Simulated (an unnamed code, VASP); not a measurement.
**Two plane-wave programs on Mg**

```xyz
2
Lattice="3.1829 0.0000 0.0000 -1.5915 2.7565 0.0000 0.0000 0.0000 5.1634" Properties=species:S:1:pos:R:3 pbc="T T T"
Mg    0.0000    1.8377    1.2908
Mg    1.5915    0.9188    3.8725
```

Alike in both runs: functional r2SCAN; k mesh 21 × 21 × 12; occupations fermi-dirac, width 0.15 eV; no spin polarisation.

The unnamed code relaxed the structure, and its values are those at the end. VASP's run is a single point on that final structure, the one shown.

|  | VASP | unnamed code |
| --- | --- | --- |
| version | VASP 6.6.1 | unnamed code |
| potentials or method | VASP PAW PBE potentials, release 64 (Mg) | scalar-relativistic, plane waves, PAW |
| plane-wave cutoff (eV) | 520 | 600 |
| valence electrons in the cell | 4 | 20 |

The unnamed code gave:

| Property | Result |
| --- | --- |
| gap on the k mesh at the Fermi level (eV) | none |
| pressure (GPa) | 0.0 |

Task: What did VASP give for the same quantities?

Result: gap on the k mesh at the Fermi level (eV): none; pressure (GPa): -0.3.

VASP's potentials were made for PBE, not for r2SCAN. A gap of «none» marks a metal or a gap that the smearing closes. VASP's potentials hold 4 valence electrons a cell and the unnamed code's 20, so a difference there can come from the potentials and not from the codes.

How long it took:

- unnamed code: 19 s of wall time on 4 threads of an Intel Xeon 6975P-C (Granite Rapids), started by `dft run input.yaml --threads 4 --pin off --max-ram 10240MiB --backend cpu --events-out ev --progress --plain --runs-dir out`.

Each time is that of a single run on a shared host, so it is rough. The unnamed code's time covers its whole relaxation, of 4 steps. The unnamed code was a development build. These times show the scale of the cost.
